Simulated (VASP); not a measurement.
A run of VASP 6.6.1 is set up as follows.

The input INCAR:

```
SYSTEM = NbH2
PREC = Accurate
ENCUT = 600
EDIFF = 1E-6
ISMEAR = -1
SIGMA = 0.05
LREAL = .FALSE.
LASPH = .TRUE.
NELM = 100
ALGO = Normal
ISIF = 3
LWAVE = .FALSE.
LCHARG = .FALSE.
GGA = PS
IBRION = 2
NSW = 100
EDIFFG = -0.002
PSTRESS = 20.0
```

The input KPOINTS:

```
Automatic mesh
0
G
  16 16 16
  0 0 0
```

POSCAR

```
NbH2
1.0
    0.0000000000      2.2590399897      2.2590399897
    2.2590399897      0.0000000000      2.2590399897
    2.2590399897      2.2590399897      0.0000000000
Nb H
1 2
Direct
    0.0000000000      0.0000000000      0.0000000000
    0.2500000000      0.2500000000      0.2500000000
    0.7500000000      0.7500000000      0.7500000000
```

Potentials or basis: VASP PAW PBE potentials, release 64 (Nb_sv, H).

Run with:

```console
$ cat potpaw_PBE.64/Nb_sv/POTCAR potpaw_PBE.64/H/POTCAR > POTCAR
$ mpirun -np 1 vasp_std > vasp.out
```

Problem. Estimate the relaxed cell.

Solution. a = 3.182 Å, b = 3.182 Å, c = 3.182 Å, α = 60.00°, β = 60.00°, γ = 60.00°.

Problem. Predict the band gap on the k mesh.

Solution. Zero (an odd number of electrons rules out a gap without spin polarisation).

Problem. Predict the space group after relaxing (to 0.1 Å).

Solution. Fm-3m (No. 225).

Problem. What does it give for the relaxed volume?

Solution. 7.59 Å³/atom.

Final structure:
```cif
data_structure
_symmetry_space_group_name_H-M 'P 1'
_symmetry_Int_Tables_number 1
_cell_length_a 3.1820
_cell_length_b 3.1820
_cell_length_c 3.1820
_cell_angle_alpha 60.000
_cell_angle_beta 60.000
_cell_angle_gamma 60.000
_cell_volume 22.78
loop_
_atom_site_label
_atom_site_type_symbol
_atom_site_fract_x
_atom_site_fract_y
_atom_site_fract_z
_atom_site_occupancy
Nb1 Nb 0.00000 0.00000 0.00000 1
H1 H 0.25000 0.25000 0.25000 1
H2 H 0.75000 0.75000 0.75000 1
```

Caveat: the cell is relaxed towards a set pressure, so the run minimises the enthalpy, not the energy; the PAW data sets were made with another functional, which shifts forces and pressure a little; an odd number of electrons without spin polarisation forces a metal; a magnetic or distorted state may lie lower.

Timing: the PBEsol cell relaxation behind this (3 atoms in its input) took 2 min of wall time on one MPI rank of virtual AMD Turin. The host was shared, so the time is rough.
